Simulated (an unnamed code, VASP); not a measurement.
## One calculation of WS2, two programs

```
CELL_PARAMETERS angstrom
1.57900 0.91164 6.22496
-1.57900 0.91164 6.22496
0.00000 -1.82327 6.22496
ATOMIC_POSITIONS crystal
W 0.00000 0.00000 0.00000
S 0.75030 0.75030 0.75030
S 0.58100 0.58100 0.58100
```

Change from the starting cell: zz strain of +1 %, PAW files.

Alike in both runs: task electric field gradients; functional LDA; k mesh 13 × 13 × 13; occupations fermi-dirac, width 0.08 eV; no spin polarisation.

|  | VASP | unnamed code |
| --- | --- | --- |
| version | VASP 6.6.1 | unnamed code |
| potentials or method | VASP PAW LDA potentials, release 64 (W_sv, S) | PAW with the unnamed code's default frozen-core files, scalar-relativistic |
| plane-wave cutoff (eV) | 520 | 420 |
| valence electrons in the cell | 26 | 26 |

```tsv
	VASP	unnamed code	unnamed code less VASP
pressure (GPa)	-5.0	-5.3	-0.37
traceless stress, the component that is largest in VASP (GPa)	-0.97	-0.98	-0.002
rms of the force components (eV/Å)	0.340	0.355	+0.0152
size of Vzz on the site where it differs most (V/Å²)	151.5	166.5	+15.06
```

LDA's correlation is that of Perdew and Zunger in VASP and of Perdew and Wang (1992) in the unnamed code. Atom by atom the forces differ by 0.021 eV/Å (rms over components).

Spin-orbit coupling is off throughout.

Time and hardware:

- unnamed code: 17 s of wall time on 1 thread of an Arm Neoverse V2, started by `dft run input.yaml --threads 1 --pin off --max-ram 6144MiB --backend cpu --events-out ev --progress --plain --runs-dir out`.

Each time is that of a single run on a shared host, so it is rough. A time includes anything else that the run computed. The unnamed code was a development build.
